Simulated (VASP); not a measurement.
Re, 2 atoms in the cell. It takes space group Cmcm (No. 63, orthorhombic). The conventional cell has a = 2.682 Å, b = 4.933 Å, c = 4.474 Å, α = 90.00°, β = 90.00°, γ = 90.00°. Within 3.5 Å of Re (site symmetry m2m) lie 12 Re at 2.68 to 2.81 Å.  This cell differs from its parent crystal: strain -0.0300 x Voigt [1, -1, 0, 0, 0, 0].

| Property | Result |
| --- | --- |
| Program | VASP 6.6.1 |
| Task | single point |
| Functional | LDA |
| Potentials or basis | VASP PAW LDA potentials, release 64 (Re_sv_GW) |
| Cutoff | 560 eV |
| k mesh | 21 × 21 × 12 |
| Occupations | gaussian, width 0.15 eV |
| Spin | no spin polarisation |
| Dipole correction | no |
| Further INCAR settings | ALGO = Normal; EDIFF = 1e-06; NBANDS = 22 |

Potentials or basis: VASP PAW LDA potentials, release 64 (Re_sv_GW).

Run with:

```sh
$ cat potpaw_LDA.64/Re_sv_GW/POTCAR > POTCAR
$ mpirun -np 1 vasp_std > vasp.out
```

Hardware: 1 thread of Intel(R) Xeon(R) Platinum 8259CL CPU @ 2.50GHz (Skylake/Cascade Lake), on a shared host.

Q: Estimate the wall time of this run.

A: Wall time 9.1 min on 1 thread of Intel(R) Xeon(R) Platinum 8259CL CPU @ 2.50GHz (Skylake/Cascade Lake) (shared host), peak memory 0.58 GiB. Counts: scf iterations 11, k points 847.
